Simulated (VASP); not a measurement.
# TiO2 (C2/m) in VASP: a series of runs, part 2 of 2

VASP 6.6.1. Earlier steps stand in the parts before.

### 4 Relaxation of cell and atoms, LDA

This run uses another cell than the first one, of 12.23 Å³/atom.

INCAR

```
SYSTEM = TiO2
ALGO = Normal ; EDIFF = 1E-7
EDIFFG = -0.01 ; ENCUT = 600
GGA = CA ; GGA_COMPAT = .False.
IBRION = 2 ; ISIF = 3
ISMEAR = -1 ; KPAR = 4
LASPH = .True. ; LCHARG = .False.
LREAL = .False. ; LWAVE = .False.
NELM = 120 ; NELMIN = 4
NSW = 60 ; PREC = Accurate
SIGMA = 0.05
```

KPOINTS

```
k-points
0
Gamma
  8 8 4
  0 0 0
```

POSCAR

```
TiO2
1.0
    6.1535771931     -1.8834685000      0.0000000000
    6.1535771931      1.8834685000      0.0000000000
   -1.9283261078      0.0000000000      6.3289668713
Ti O
4 8
Direct
    0.9000710000      0.9000710000      0.2896020000
    0.1952860000      0.1952860000      0.2837620000
    0.0999290000      0.0999290000      0.7103980000
    0.8047140000      0.8047140000      0.7162380000
    0.3619310000      0.3619310000      0.2933970000
    0.2634885000      0.2634885000      0.6525000000
    0.8671885000      0.8671885000      0.9952910000
    0.7365115000      0.7365115000      0.3475000000
    0.9416475000      0.9416475000      0.6300210000
    0.1328115000      0.1328115000      0.0047090000
    0.6380690000      0.6380690000      0.7066030000
    0.0583525000      0.0583525000      0.3699790000
```

Potentials or basis: VASP PAW LDA potentials, release 64 (Ti_sv, O).

On the command line:

```console
> cat potpaw_LDA.64/Ti_sv/POTCAR potpaw_LDA.64/O/POTCAR > POTCAR
> mpirun -np 4 vasp_std > vasp.out
```

Wall time 82 min (4 MPI ranks of Intel Xeon Platinum 8259CL at 2.50GHz (Skylake/Cascade Lake), shared host); peak memory 0.73 GiB.

It converged, with:

| Property | Result |
| --- | --- |
| Free energy | -117.6103 eV |
| Relaxed volume | 11.55 Å³/atom |
| Relaxed cell | a = 6.320 Å, b = 6.320 Å, c = 6.477 Å, α = 106.22°, β = 106.22°, γ = 34.08° |
| Space group after relaxing (to 0.1 Å) | C2/m (No. 12) |
| Energy gained by relaxing | 24.7 meV/atom |
| Ionic steps | 22 |
| Pressure after relaxing | 0.0 GPa |
| Largest force after relaxing | 0.007 eV/Å |
| Band gap on the k mesh | 2.81 eV (least direct gap 3.00 eV) |

Forces on the atoms (eV/Å):
```
Ti  -0.002  0.000 -0.002
Ti   0.006  0.000 -0.003
Ti   0.002  0.000  0.002
Ti  -0.006  0.000  0.003
O   -0.002  0.000  0.005
O   -0.006  0.000  0.002
O   -0.002  0.000  0.004
O    0.006  0.000 -0.002
O    0.004  0.000 -0.003
O    0.002  0.000 -0.004
O    0.002  0.000 -0.005
O   -0.004  0.000  0.003
```

The path:
| step | energy change (eV) | largest force (eV/Å) | pressure (GPa) | volume (Å³) |
| --- | --- | --- | --- | --- |
| 1 | 0.0000 | 0.2115 | -10.93 | 146.71 |
| 2 | 0.2095 | 1.1672 | 17.81 | 129.69 |
| 3 | -0.2813 | 0.4292 | -0.24 | 139.04 |
| 4 | -0.2814 | 0.4398 | 0.00 | 138.89 |
| 5 | -0.2783 | 0.5946 | 0.26 | 138.33 |
| 6 | -0.2896 | 0.1464 | 0.09 | 138.63 |
| 7 | -0.2939 | 0.0767 | -0.03 | 138.63 |
| 8 | -0.2941 | 0.1085 | -0.05 | 138.62 |
| 9 | -0.2952 | 0.0398 | 0.02 | 138.56 |
| 10 | -0.2952 | 0.0499 | 0.03 | 138.55 |
| 11 | -0.2955 | 0.0391 | 0.00 | 138.57 |
| 12 | -0.2955 | 0.0292 | 0.01 | 138.56 |
| 13 | -0.2956 | 0.0247 | 0.00 | 138.57 |
| 14 | -0.2957 | 0.0345 | -0.01 | 138.58 |
| 15 | -0.2957 | 0.0577 | -0.03 | 138.61 |
| 16 | -0.2957 | 0.0456 | -0.03 | 138.59 |
| 17 | -0.2958 | 0.0297 | -0.02 | 138.59 |
| 18 | -0.2959 | 0.0228 | 0.00 | 138.58 |
| 19 | -0.2959 | 0.0164 | 0.02 | 138.57 |
| 20 | -0.2960 | 0.0230 | 0.04 | 138.57 |
| 21 | -0.2960 | 0.0136 | 0.02 | 138.59 |
| 22 | -0.2960 | 0.0065 | -0.02 | 138.62 |

Final structure:
```cif
data_structure
_symmetry_space_group_name_H-M 'P 1'
_symmetry_Int_Tables_number 1
_cell_length_a 6.3198
_cell_length_b 6.3198
_cell_length_c 6.4766
_cell_angle_alpha 106.219
_cell_angle_beta 106.219
_cell_angle_gamma 34.077
_cell_volume 138.62
loop_
_atom_site_label
_atom_site_type_symbol
_atom_site_fract_x
_atom_site_fract_y
_atom_site_fract_z
_atom_site_occupancy
Ti1 Ti 0.89892 0.89892 0.29189 1
Ti2 Ti 0.19530 0.19530 0.28563 1
Ti3 Ti 0.10108 0.10108 0.70811 1
Ti4 Ti 0.80470 0.80470 0.71437 1
O1 O 0.36164 0.36164 0.29496 1
O2 O 0.26344 0.26344 0.64967 1
O3 O 0.86635 0.86635 0.99652 1
O4 O 0.73656 0.73656 0.35033 1
O5 O 0.94148 0.94148 0.62943 1
O6 O 0.13365 0.13365 0.00348 1
O7 O 0.63836 0.63836 0.70504 1
O8 O 0.05852 0.05852 0.37057 1
```

Levels at points of the mesh, in eV from the valence-band top:
| k point | band 44 | band 45 | band 46 | band 47 | band 48 | band 49 | band 50 | band 51 | band 52 | band 53 |
| --- | --- | --- | --- | --- | --- | --- | --- | --- | --- | --- |
| (0.00, 0.00, 0.00) | -0.84 | -0.79 | -0.75 | -0.34 | -0.20 | 2.81 | 3.18 | 3.44 | 3.48 | 3.51 |
| (0.50, 0.00, 0.00) | -1.04 | -0.89 | -0.48 | -0.22 | -0.14 | 3.22 | 3.27 | 3.77 | 3.81 | 4.10 |
| (0.50, 0.50, 0.00) | -0.95 | -0.95 | -0.62 | -0.39 | -0.12 | 2.97 | 3.02 | 3.54 | 3.66 | 3.68 |
| (0.00, 0.00, 0.50) | -0.74 | -0.71 | -0.65 | -0.61 | -0.45 | 2.95 | 3.23 | 3.37 | 3.55 | 3.55 |
| (0.50, 0.00, 0.50) | -0.86 | -0.70 | -0.52 | -0.11 | -0.01 | 3.27 | 3.35 | 3.58 | 3.84 | 3.98 |
| (0.50, 0.50, 0.50) | -1.13 | -0.96 | -0.37 | -0.24 | -0.20 | 3.10 | 3.24 | 3.36 | 3.53 | 3.60 |

A k mesh can miss the band edges.

### 5 Single point, r2SCAN+D4

This run uses another cell than the first one, of 11.74 Å³/atom.

Changes to POSCAR since step 4:

```diff
@@ -2,5 +2,5 @@
 1.0
-    6.1535771931     -1.8834685000      0.0000000000
-    6.1535771931      1.8834685000      0.0000000000
-   -1.9283261078      0.0000000000      6.3289668713
+    6.0704105496     -1.8580131025      0.0000000000
+    6.0704105496      1.8580131025      0.0000000000
+   -1.9022644521      0.0000000000      6.2434298064
 Ti O
```

INCAR.step1

```
SYSTEM = TiO2
ALGO = Normal
EDIFF = 1E-4
ENCUT = 520
GGA = PE
ISMEAR = -1
LASPH = .TRUE.
LCHARG = .FALSE.
LREAL = .FALSE.
LWAVE = .TRUE.
NBANDS = 60
NELM = 100
PREC = Accurate
SIGMA = 0.05
```

INCAR.step2

```
SYSTEM = TiO2
ALGO = Normal
EDIFF = 1E-6
ENCUT = 520
ISIF = 2
ISMEAR = -1
ISTART = 1
IVDW = 13
LASPH = .TRUE.
LCHARG = .TRUE.
LELF = .TRUE.
LMIXTAU = .TRUE.
LREAL = .FALSE.
LVHAR = .TRUE.
LWAVE = .FALSE.
METAGGA = R2SCAN
NBANDS = 60
NELM = 100
PREC = Accurate
SIGMA = 0.05
VDW_A1 = 0.51559235
VDW_A2 = 5.77342911
VDW_S6 = 1.0
VDW_S8 = 0.6018749
```

KPOINTS

```
k-points
0
G
  8 8 4
  0 0 0
```

Potentials or basis: VASP PAW PBE potentials, release 64 (Ti_sv, O).

On the command line:

```console
> cat potpaw_PBE.64/Ti_sv/POTCAR potpaw_PBE.64/O/POTCAR > POTCAR
> cp INCAR.step1 INCAR
> mpirun -np 1 vasp_std > vasp.out
> cp INCAR.step2 INCAR
> mpirun -np 1 vasp_std > vasp.out
```

It took 2.8 h on 1 thread of Oxide Virtual Turin-like, shared host; peak memory 0.64 GiB.

The run converged. Its results:

- Free energy: -140.5168 eV
- Pressure: 2.8 GPa
- Largest force: 0.171 eV/Å
- Band gap on the k mesh: 3.29 eV (least direct gap 3.49 eV)
- Dispersion energy per atom: -0.074 eV

Forces in eV/Å, atoms in the order of the input:
```
Ti  -0.123  0.000  0.051
Ti  -0.033  0.000  0.168
Ti   0.123  0.000 -0.051
Ti   0.033  0.000 -0.168
O    0.045  0.000  0.021
O    0.038  0.000 -0.048
O    0.047  0.000  0.146
O   -0.038  0.000  0.048
O   -0.129  0.000 -0.087
O   -0.047  0.000 -0.146
O   -0.045  0.000 -0.021
O    0.129  0.000  0.087
```

Stress tensor (GPa, compression positive):
```
2.80 0.00 0.21
0.00 2.82 0.00
0.21 0.00 2.84
```

Levels at points of the mesh, in eV from the valence-band top:
| k point | band 44 | band 45 | band 46 | band 47 | band 48 | band 49 | band 50 | band 51 | band 52 | band 53 |
| --- | --- | --- | --- | --- | --- | --- | --- | --- | --- | --- |
| (0.00, 0.00, 0.00) | -0.88 | -0.81 | -0.75 | -0.37 | -0.20 | 3.29 | 3.66 | 3.88 | 3.90 | 3.95 |
| (0.50, 0.00, 0.00) | -1.06 | -0.91 | -0.50 | -0.21 | -0.13 | 3.68 | 3.73 | 4.19 | 4.25 | 4.51 |
| (0.50, 0.50, 0.00) | -0.97 | -0.94 | -0.63 | -0.42 | -0.13 | 3.44 | 3.50 | 4.01 | 4.11 | 4.12 |
| (0.00, 0.00, 0.50) | -0.78 | -0.73 | -0.64 | -0.64 | -0.46 | 3.40 | 3.69 | 3.87 | 3.96 | 3.99 |
| (0.50, 0.00, 0.50) | -0.85 | -0.71 | -0.54 | -0.10 | -0.01 | 3.73 | 3.78 | 4.03 | 4.27 | 4.40 |
| (0.50, 0.50, 0.50) | -1.14 | -0.93 | -0.39 | -0.24 | -0.21 | 3.56 | 3.68 | 3.84 | 3.99 | 4.01 |

Caveat: the PAW data sets were made with another functional, which shifts forces and pressure a little. A k mesh can miss the band edges.

### 6 Summary

| task | level | potentials or basis | cell | cutoff (eV) | gap on the mesh (eV) | pressure (GPa) | largest force (eV/Å) |
| --- | --- | --- | --- | --- | --- | --- | --- |
| single point | b88 exchange, pbe correlation | VASP PAW PBE potentials, release 64 (Ti_sv, O) | a = 6.562, b = 6.562, c = 6.746 Å, angles 106.2, 106.2, 34.0°, 12 atoms | 600 | 2.53 | -10.8 | 0.47 |
| single point | PBE exchange alone | VASP PAW PBE potentials, release 64 (Ti_sv, O) | a = 6.304, b = 6.304, c = 6.481 Å, angles 106.2, 106.2, 34.0°, 12 atoms | 520 | 2.98 | 30.4 | 0.61 |
| relaxation of cell and atoms | LDA | VASP PAW LDA potentials, release 64 (Ti_sv, O) | relaxed from a = 6.435, b = 6.435, c = 6.616 Å, angles 106.2, 106.2, 34.0°, 12 atoms | 600 | 2.81 | 0.0 | 0.01 |
| single point | r2SCAN+D4 | VASP PAW PBE potentials, release 64 (Ti_sv, O) | a = 6.348, b = 6.348, c = 6.527 Å, angles 106.2, 106.2, 34.0°, 12 atoms | 520 | 3.29 | 2.8 | 0.17 |

Alike in all rows: no spin polarisation; k mesh 8 × 8 × 4; smearing fermi-dirac 0.05 eV.

Caveats: the PAW data sets were made with another functional, which shifts forces and pressure a little (at least some runs); the cell stands under tension (at least some runs); the cell stands under pressure (at least some runs).

Total energies depend on the potentials used, so only differences within one code and one set of settings carry meaning.
